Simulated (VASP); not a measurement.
Set up this calculation in VASP 6.6.1, as the native input.

```
Task                   : single point
Functional             : PBEsol
Potentials or basis    : VASP PAW PBE potentials, release 64 (Mg, O)
Cutoff                 : 600 eV
k mesh                 : 13 × 13 × 12
Occupations            : fermi-dirac, width 0.05 eV
Spin                   : no spin polarisation
Dipole correction      : no
Further INCAR settings : ALGO = Normal; EDIFF = 1e-06; NBANDS = 11
```

The structure of MgO lies in POSCAR:

```
MgO
1.0
    2.9380209034      0.0000000000      0.0000000000
   -1.4690104517      2.5444007392      0.0000000000
    0.0000000000      0.0000000000      2.6796800000
Mg O
1 1
Direct
    0.0000000000      0.0000000000      0.0000000000
    0.3333333333      0.6666666667      0.5000000000
```

The input as run:

INCAR

```
  PREC = Accurate
  ENCUT = 600
  EDIFF = 1E-6
  ISMEAR = -1
  SIGMA = 0.05
  LREAL = F
  LASPH = T
  NELM = 120
  ALGO = Normal
  ISIF = 2
  LWAVE = F
  LCHARG = F
  GGA = PS
  NBANDS = 11
  GGA_COMPAT = F
```

KPOINTS

```
Automatic mesh
0
Gamma
  13 13 12
```

Potentials or basis: VASP PAW PBE potentials, release 64 (Mg, O).

Command:

```sh
$ cat potpaw_PBE.64/Mg/POTCAR potpaw_PBE.64/O/POTCAR > POTCAR
$ mpirun -np 1 vasp_std > vasp.out
```

It gave:

The pressure is -4.5 GPa and the band gap on the k mesh is 2.93 eV (least direct gap 3.33 eV).

Caveat: the cell stands under tension; the PAW data sets were made with another functional, which shifts forces and pressure a little.

It took 31 s on 1 thread of AMD EPYC 7R43 64-Core Processor (Zen 3), with other jobs on the host, peak memory 0.13 GiB.
